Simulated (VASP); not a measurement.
Wanted: the native input for a VASP 6.6.1 run.

```yaml
Task: single point
Functional: PBEsol
Potentials_or_basis: VASP PAW PBE potentials, release 64 (Ti_sv, Al)
Cutoff: 500 eV
k_mesh: 10 × 10 × 6
Occupations: gaussian, width 0.15 eV
Spin: no spin polarisation
Dipole_correction: no
Further_INCAR_settings: ALGO = Normal; EDIFF = 1e-06; NBANDS = 36
```

The structure of Ti3Al5 lies in POSCAR:

```
Ti3Al5
1.0
    3.8832951200      0.0000000000      0.0000000000
    0.0000000000      3.8832951200      0.0000000000
    0.0000000000      0.0000000000      8.2968849545
Ti Al
3 5
Direct
   -0.0112313123     -0.0112313123      0.5000000000
    0.4738169876      0.4738169876      0.0000000000
    0.5170277023      0.5170277023      0.5000000000
   -0.0316622553      0.5258466203      0.2523516174
   -0.0316622553      0.5258466203      0.7476483826
    0.5258466203     -0.0316622553      0.2523516174
    0.5258466203     -0.0316622553      0.7476483826
    0.0477984609      0.0477984609      0.0000000000
```

This cell differs from its parent crystal: atoms displaced along a vibrational mode.

One way to write it, as run:

INCAR

```
PREC = Accurate
ENCUT = 500
EDIFF = 1E-6
ISMEAR = 0
SIGMA = 0.15
LREAL = F
LASPH = T
NELM = 120
ALGO = Normal
ISIF = 2
LWAVE = F
LCHARG = F
GGA = PS
NBANDS = 36
GGA_COMPAT = F
```

KPOINTS

```
regular mesh
0
Gamma
  10 10 6
```

Potentials or basis: VASP PAW PBE potentials, release 64 (Ti_sv, Al).

The run is started by

```bash
$ cat potpaw_PBE.64/Ti_sv/POTCAR potpaw_PBE.64/Al/POTCAR > POTCAR
$ mpirun -np 1 vasp_std > vasp.out
```

Results of the run:

The pressure is 3.9 GPa and the largest force is 3.239 eV/Å. The band gap on the k mesh is zero (an odd number of electrons rules out a gap without spin polarisation).

Caveat: the cell differs from its parent crystal (atoms displaced along a vibrational mode); the cell stands under pressure; the PAW data sets were made with another functional, which shifts forces and pressure a little.

It took 7.8 min on 1 thread of Oxide Virtual Turin-like Processor, on a shared host, peak memory 0.46 GiB.
